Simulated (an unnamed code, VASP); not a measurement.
# Two plane-wave programs on TePb

```xyz
2
Lattice="0.0000 3.2270 3.2270 3.2270 0.0000 3.2270 3.2270 3.2270 0.0000" Properties=species:S:1:pos:R:3 pbc="T T T"
Te    3.2270    3.1651    3.1651
Pb    0.0000    0.0000    0.0000
```

Change from the starting cell: all Te atoms moved +0.087 Å, as atom 1 towards its neighbour atom 1 (Te) at 4.564 Å.

Alike in both runs: task single point; functional PBEsol; k mesh 8 × 8 × 8; occupations gaussian, width 0.05 eV; no spin polarisation.

|  | VASP | unnamed code |
| --- | --- | --- |
| version | VASP 6.6.1 | unnamed code |
| potentials or method | VASP PAW PBE potentials, release 64 (Te, Pb_d) | scalar-relativistic, plane waves, PAW |
| plane-wave cutoff (eV) | 520 | 420 |
| valence electrons in the cell | 20 | 30 |

The unnamed code gave:

```
gap on the k mesh at the Fermi level (eV)                     : 0.67
least direct gap on the mesh (eV)                             : 0.67
pressure (GPa)                                                : -0.1
traceless stress, the component that is largest in VASP (GPa) : -0.10
rms of the force components (eV/Å)                            : 0.027
```

Task: What did VASP give for the same quantities?

Result: gap on the k mesh at the Fermi level (eV): 0.67; least direct gap on the mesh (eV): 0.67; pressure (GPa): -0.2; traceless stress, the component that is largest in VASP (GPa): -0.10; rms of the force components (eV/Å): 0.028.

VASP's potentials were made for PBE, not for PBEsol. Atom by atom the forces differ by 0.001 eV/Å (rms over components). VASP's potentials hold 20 valence electrons a cell and the unnamed code's 30, so a difference there can come from the potentials and not from the codes.

Spin-orbit coupling is off throughout.
